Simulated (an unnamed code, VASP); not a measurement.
**BN in VASP and in the unnamed code**

Contents of INCAR:

```
SYSTEM = BN
ALGO     = Normal         ! electronic algorithm
EDIFF    = 1E-7           ! SCF threshold, eV
EDIFFG   = -0.005         ! ionic threshold
ENCUT    = 600            ! plane-wave cutoff, eV
GGA_COMPAT= .False.      
IBRION   = 2              ! ionic algorithm
ISIF     = 3              ! what is computed and relaxed
ISMEAR   = 0              ! smearing method
LASPH    = .True.         ! aspherical terms in the spheres
LCHARG   = .False.        ! write CHGCAR
LREAL    = .False.        ! projectors in reciprocal space
LWAVE    = .False.        ! write WAVECAR
NELM     = 120            ! most SCF steps
NELMIN   = 4            
NSW      = 100            ! ionic steps
PREC     = Accurate       ! precision mode
SIGMA    = 0.02           ! smearing width, eV
```

The input KPOINTS:

```
k-points
0
Gamma
  12 12 12
  0 0 0
```

File POSCAR:

```
BN
1.0
    0.0000000000      1.7894733831      1.7894733831
    1.7894733831      0.0000000000      1.7894733831
    1.7894733831      1.7894733831      0.0000000000
B N
1 1
Direct
    0.0000000000      0.0000000000      0.0000000000
    0.7500000000      0.7500000000      0.7500000000
```

Input for the unnamed code:

```yaml
crystal:
  lattice:
    - [0.0, 1.7894733831, 1.7894733831]
    - [1.7894733831, 0.0, 1.7894733831]
    - [1.7894733831, 1.7894733831, 0.0]
  atoms:
    - { symbol: B, position: [0.0, 0.0, 0.0] }
    - { symbol: "N", position: [0.75, 0.75, 0.75] }
basis:
  ecutwfc: 520.0
kpoints:
  mp_grid: { grid: [12, 12, 12] }
hamiltonian:
  xc: lda
  pseudopotentials: { kind: paw, paw: { folder: soft_1 } }
scf:
  occupations: { method: gaussian, width: 0.02 }
output:
  forces: true
  stress: true
  eigenvalues: true
relax:
  adjacent_minimum: "off"
  f_tol: 0.005
  max_steps: 80
  cell: { stress_tol: 0.05 }
```

Alike in both runs: task relaxation of cell and atoms; functional LDA; k mesh 12 × 12 × 12; occupations gaussian, width 0.02 eV; no spin polarisation.

|  | VASP | unnamed code |
| --- | --- | --- |
| version | VASP 6.6.1 | unnamed code |
| potentials or method | VASP PAW LDA potentials, release 64 (B, N), cutoff 600 eV | scalar-relativistic, plane waves, PAW |
| valence electrons in the cell | 8 | 8 |

The unnamed code gave:

| Item | Value |
| --- | --- |
| gap on the k mesh at the Fermi level, each at its own relaxed structure (eV) | 4.39 |
| relaxed volume (Å³/atom) | 5.74 |
| relaxed cell length with the largest relative difference (Å) | 2.531 |

Problem. What did VASP give for the same quantities?

Solution. gap on the k mesh at the Fermi level, each at its own relaxed structure (eV): 4.38; relaxed volume (Å³/atom): 5.75; relaxed cell length with the largest relative difference (Å): 2.533.

LDA's correlation is that of Perdew and Zunger in VASP and of Perdew and Wang (1992) in the unnamed code.

Time and hardware:

- unnamed code: 8.1 s of wall time on 1 thread of an Arm Neoverse N1, started by `dft run input.yaml --threads 1 --pin off --max-ram 2048MiB --backend cpu --events-out ev --progress --plain --runs-dir out`.

Each time is that of a single run on a host shared with other jobs, which can slow it. The unnamed code's time covers its whole relaxation, of 4 steps. The unnamed code was a development build.
